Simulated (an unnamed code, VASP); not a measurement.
One calculation of CeO2, two programs

INCAR

```
ALGO = Normal
EDIFF = 1E-7
ENCUT = 520
GGA = RP
ISIF = 2
ISMEAR = 0
LASPH = True
LCHARG = False
LREAL = False
LWAVE = False
NBANDS = 19
NELM = 80
PREC = Accurate
SIGMA = 0.05
```

KPOINTS

```
k-points
0
Gamma
  10 10 10
```

Contents of POSCAR:

```
CeO2
1.0
    1.9316244551      1.1152238991      3.1555473298
   -1.9316244551      1.1152238991      3.1555473298
    0.0000000000     -2.2304477983      3.1555473297
Ce O
1 2
Direct
    0.0000000000      0.0000000000      0.0000000000
    0.2499945096      0.2499945096      0.2499945096
    0.7500054904      0.7500054904      0.7500054904
```

Input for the unnamed code:

```yaml
crystal:
  lattice:
    - [1.931624455107, 1.115223899065, 3.155547329789]
    - [-1.931624455107, 1.115223899065, 3.155547329789]
    - [0.0, -2.230447798322, 3.155547329722]
  atoms:
    - { symbol: Ce, position: [0.0, 0.0, 0.0] }
    - { symbol: O, position: [0.2499945096, 0.2499945096, 0.2499945096] }
    - { symbol: O, position: [0.7500054904, 0.7500054904, 0.7500054904] }
basis:
  ecutwfc: 420
  ecutrho_ratio: 8
kpoints:
  mp_grid: { grid: [10, 10, 10] }
hamiltonian:
  xc: rpbe
scf:
  occupations: { method: gaussian, width: 0.05 }
output:
  forces: true
  stress: true
```

Alike in both runs: task single point; functional RPBE; k mesh 10 × 10 × 10; occupations gaussian, width 0.05 eV; no spin polarisation.

|  | VASP | unnamed code |
| --- | --- | --- |
| version | VASP 6.6.1 | unnamed code |
| potentials or method | VASP PAW PBE potentials, release 64 (Ce, O) | scalar-relativistic, plane waves, PAW |
| plane-wave cutoff (eV) | 520 | 420 |
| valence electrons in the cell | 24 | 24 |

The unnamed code gave:

- pressure (GPa): 3.9

Problem. Estimate VASP's values.

Solution. Pressure (GPa): 3.8.

VASP's potentials were made for PBE, not for RPBE.

Neither program's run includes spin-orbit coupling.

Cost of the runs:

- unnamed code: 2.3 s of wall time on 2 threads of an Arm Neoverse V2, started by `dft run input.yaml --threads 2 --pin off --max-ram 2662MiB --backend cpu --events-out ev --progress --plain --runs-dir out`.

Each time is that of a single run on a shared host, so it is rough. A time includes anything else that the run computed. The unnamed code was a development build. These times show the scale of the cost.
